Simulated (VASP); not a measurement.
Ti:

```
Ti
1.0
     0.00000    2.03000    2.03000
     2.03000    0.00000    2.03000
     2.03000    2.03000    0.00000
Ti
1
Direct
  0.00000 0.00000 0.00000
```

This isn't the form of Ti at room conditions, which is hcp.

| Property | Result |
| --- | --- |
| Program | VASP 6.6.1 |
| Task | relaxation of cell and atoms |
| Functional | LDA |
| Potentials or basis | VASP PAW LDA potentials, release 64 (Ti_sv) |
| Cutoff | 500 eV |
| k mesh | 15 × 15 × 15 |
| Occupations | fermi-dirac, width 0.05 eV |
| Spin | no spin polarisation |

At the start: pressure -5.0 GPa; volume 16.73 Å³/atom.

Task: Where does the relaxation end?

Result: Over 3 steps the energy falls by 11.6 meV/atom and the volume is 16.01 Å³/atom (-4.3 %); space group Fm-3m (No. 225, to 0.1 Å) before and after.

Step by step:
```tsv
step	energy change (eV)	largest force (eV/Å)	pressure (GPa)	volume (Å³)
1	0.0000	0.0000	-5.00	16.73
2	-0.0052	0.0000	4.17	15.50
3	-0.0116	0.0000	0.02	16.01
```

Final structure:
```cif
data_structure
_symmetry_space_group_name_H-M 'P 1'
_symmetry_Int_Tables_number 1
_cell_length_a 2.8290
_cell_length_b 2.8290
_cell_length_c 2.8290
_cell_angle_alpha 60.000
_cell_angle_beta 60.000
_cell_angle_gamma 60.000
_cell_volume 16.01
loop_
_atom_site_label
_atom_site_type_symbol
_atom_site_fract_x
_atom_site_fract_y
_atom_site_fract_z
_atom_site_occupancy
Ti1 Ti 0.00000 0.00000 0.00000 1
```

Cost: the LDA cell relaxation behind this needed 72 s (wall time) on one MPI rank of Intel Xeon 8259CL. Launch command: `mpirun -np 1 vasp_std > vasp.out`. The host was shared with other jobs, which can slow a run.
